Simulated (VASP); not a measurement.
Write the native input for VASP 6.6.1 that does the following.

| Property | Result |
| --- | --- |
| Task | single point |
| Functional | PBE |
| Potentials or basis | VASP PAW PBE potentials, release 64 (Nb_sv) |
| Cutoff | 500 eV |
| k mesh | 16 × 16 × 16 |
| Occupations | fermi-dirac, width 0.1 eV |
| Spin | no spin polarisation |
| Dipole correction | no |
| Further INCAR settings | ALGO = Normal; EDIFF = 1e-06; NBANDS = 12 |

The structure of Nb lies in POSCAR:

```
Nb
1.0
    0.0000000000      2.1098274103      2.1098274103
    2.1098274103      0.0000000000      2.1098274103
    2.1098274103      2.1098274103      0.0000000000
Nb
1
Direct
    0.0000000000      0.0000000000      0.0000000000
```

This isn't the form of Nb at room conditions, which is bcc.

These files were run (other wordings do the same):

INCAR

```
PREC     = Accurate       # precision mode
ENCUT    = 500            # plane-wave cutoff, eV
EDIFF    = 1E-6           # SCF threshold, eV
ISMEAR   = -1             # smearing method
SIGMA    = 0.1            # smearing width, eV
LREAL    = False          # projectors in reciprocal space
LASPH    = True           # aspherical terms in the spheres
NELM     = 120            # most SCF steps
ALGO     = Normal         # electronic algorithm
ISIF     = 2              # what is computed and relaxed
LWAVE    = False          # write WAVECAR
LCHARG   = False          # write CHGCAR
GGA      = PE             # functional
NBANDS   = 12             # bands
GGA_COMPAT= False
```

KPOINTS

```
Automatic mesh
0
Gamma
  16 16 16
```

Potentials or basis: VASP PAW PBE potentials, release 64 (Nb_sv).

Run with:

```bash
$ cat potpaw_PBE.64/Nb_sv/POTCAR > POTCAR
$ mpirun -np 1 vasp_std > vasp.out
```

Results of the run:

```yaml
Pressure: -0.4 GPa
Band_gap_on_the_k_mesh: zero (an odd number of electrons rules out a gap without spin polarisation)
```

Run time: 34 s on 1 thread of Intel(R) Xeon(R) Processor (Emerald Rapids) (shared host), peak memory 0.16 GiB.
